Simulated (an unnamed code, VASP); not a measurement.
**Sc: VASP beside the unnamed code**

```
CELL_PARAMETERS angstrom
0.00000 2.26000 2.26000
2.26000 0.00000 2.26000
2.26000 2.26000 0.00000
ATOMIC_POSITIONS crystal
Sc 0.00000 0.00000 0.00000
```

Alike in both runs: task relaxation of cell and atoms; functional r2SCAN; k mesh 10 × 10 × 10; occupations fermi-dirac, width 0.05 eV; no spin polarisation.

```csv
,VASP,unnamed code
version,VASP 6.6.1,unnamed code
potentials or method,"VASP PAW PBE potentials, release 64 (Sc_sv)",unnamed-code PAW
plane-wave cutoff (eV),600,500
valence electrons in the cell,11,11
```

```csv
,VASP,unnamed code,unnamed code less VASP
"gap on the k mesh at the Fermi level, each at its own relaxed structure (eV)",none,none,-
relaxed volume (Å³/atom),25.22,25.12,-0.110
relaxed length of the cell vector where the two differ most in proportion (Å),3.292,3.287,-0.0048
```

VASP's potentials were made for PBE, not for r2SCAN. A gap of «none» marks a metal or a gap that the smearing closes.

Noted on the unnamed code's run: the plane-wave basis is chosen anew once the cell has moved, so the energies of steps on either side of that aren't comparable.

How long it took:

- unnamed code: 4.5 s of wall time on 2 threads of an Arm Neoverse V1, started by `dft run input.yaml --threads 2 --pin off --max-ram 5632MiB --backend cpu --events-out ev --progress --plain --runs-dir out`.

Each time is that of a single run on a shared host, so it is rough. The unnamed code's time covers its whole relaxation, of 5 steps. The unnamed code was a development build. These times show the scale of the cost.
